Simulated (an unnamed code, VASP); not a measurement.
## YTl2 in VASP and in the unnamed code

```xyz
6
Lattice="0.0000 4.3935 4.3935 4.3935 0.0000 4.3935 4.3935 4.3935 0.0000" Properties=species:S:1:pos:R:3 pbc="T T T"
Y     0.0000    0.0000    0.0000
Y     2.1968    2.1968    2.1968
Tl    5.4919    5.4919    5.4919
Tl    5.4919    3.2952    3.2952
Tl    3.2952    3.2952    5.4919
Tl    3.2952    5.4919    3.2952
```

Alike in both runs: functional PBE; k mesh 8 × 8 × 8; occupations gaussian, width 0.1 eV; no spin polarisation.

The unnamed code relaxed the structure, and its values are those at the end. VASP's run is a single point on that final structure, the one shown.

```csv
,VASP,unnamed code
version,VASP 6.6.1,unnamed code
potentials or method,"VASP PAW PBE potentials, release 64 (Y_sv, Tl_d)","scalar-relativistic, plane waves, PAW"
plane-wave cutoff (eV),520,420
valence electrons in the cell,74,74
```

```csv
,VASP,unnamed code,unnamed code less VASP
gap on the k mesh at the Fermi level (eV),none,none,-
pressure (GPa),0.0,0.0,+0.03
```

A gap of «none» marks a metal or a gap that the smearing closes. The functional is the same, so the differences come from potentials, cutoffs and numerics.

Neither program's run includes spin-orbit coupling.

Run times:

|  | VASP | unnamed code |
| --- | --- | --- |
| wall time | not given | 37 s |
| run on | 1 core | 1 thread |
| processor | Intel Xeon Platinum 8488C (Sapphire Rapids) | Arm Neoverse V1 |
| launch command | `mpirun -np 1 vasp_std > vasp.out` | `dft run input.yaml --threads 1 --pin off --max-ram 2560MiB --backend cpu --events-out ev --progress --plain --runs-dir out` |

Each run was timed once on a host shared with other jobs, which can slow it. The unnamed code's time covers its whole relaxation, of 3 steps. The unnamed code was a development build.
